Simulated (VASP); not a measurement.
Input of a VASP 6.6.1 run:

INCAR

```
  PREC = Accurate
  ENCUT = 520
  EDIFF = 1E-6
  ISMEAR = 0
  SIGMA = 0.1
  LREAL = F
  LASPH = T
  NELM = 80
  ALGO = Normal
  ISIF = 2
  LWAVE = F
  LCHARG = F
  GGA = PS
  NBANDS = 16
```

KPOINTS

```
Automatic mesh
0
Gamma
  14 14 14
```

POSCAR

```
CoSi2
1.0
    0.0000000000      2.5054896505      2.5054896505
    2.5054896505      0.0000000000      2.5054896505
    2.5054896505      2.5054896505      0.0000000000
Co Si
1 2
Direct
    0.0000000000      0.0000000000      0.0000000000
    0.2500000000      0.2500000000      0.2500000000
    0.7500000000      0.7500000000      0.7500000000
```

Potentials or basis: VASP PAW PBE potentials, release 64 (Co, Si).

Run with:

```console
$ cat potpaw_PBE.64/Co/POTCAR potpaw_PBE.64/Si/POTCAR > POTCAR
$ mpirun -np 1 vasp_std > vasp.out
```

Question: Estimate the pressure.

Answer: 50.5 GPa.

Question: Predict the band gap on the k mesh.

Answer: Zero (an odd number of electrons rules out a gap without spin polarisation).

Caveat: the cell stands under pressure; the PAW data sets were made with another functional, which shifts forces and pressure a little; the run has no spin polarisation. Spin polarisation is off, so any magnetic state and its effect on volume and gap are missing.

The PBEsol single point behind this (3 atoms in its input) took 65 s of wall time on one MPI rank of Intel Xeon Platinum 8488C (Sapphire Rapids). The host was shared with other jobs, which can slow a run.
